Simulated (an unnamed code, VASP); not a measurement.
## PbS: VASP beside the unnamed code

```
CELL_PARAMETERS angstrom
0.00000 3.30098 3.30098
3.30098 0.00000 3.30098
3.30098 3.30098 0.00000
ATOMIC_POSITIONS crystal
Pb 0.00000 0.00000 0.00000
S 0.25000 0.25000 0.25000
```

Alike in both runs: task single point; functional HSE06; k mesh 4 × 4 × 4; no spin polarisation.

```csv
,VASP,unnamed code
version,VASP 6.6.1,unnamed code
potentials or method,"VASP PAW PBE potentials, release 64 (Pb_d, S)","plane waves, PAW"
plane-wave cutoff (eV),520,420
occupations,"gaussian, width 0.01 eV",fixed
valence electrons in the cell,20,20
```

The unnamed code gave:

| Quantity | Value |
| --- | --- |
| gap on the k mesh at the Fermi level (eV) | 1.29 |
| pressure (GPa) | 0.1 |

Task: Estimate VASP's values.

Result: gap on the k mesh at the Fermi level (eV): 1.29; pressure (GPa): 0.0.

The unnamed code's warnings: stress exchange threshold loose, stress scf threshold loose.

Neither program's run includes spin-orbit coupling.

Cost of the runs:

- unnamed code: 32 s of wall time on 4 threads of an Intel Xeon at 2.5 GHz (Skylake/Cascade Lake), started by `dft run input.yaml --threads 4 --pin off --max-ram 3686MiB --backend cpu --events-out ev --progress --plain --runs-dir out`.

Each time is that of a single run on a shared host, so it is rough. A time includes anything else that the run computed. The unnamed code was a development build. These times show the scale of the cost.
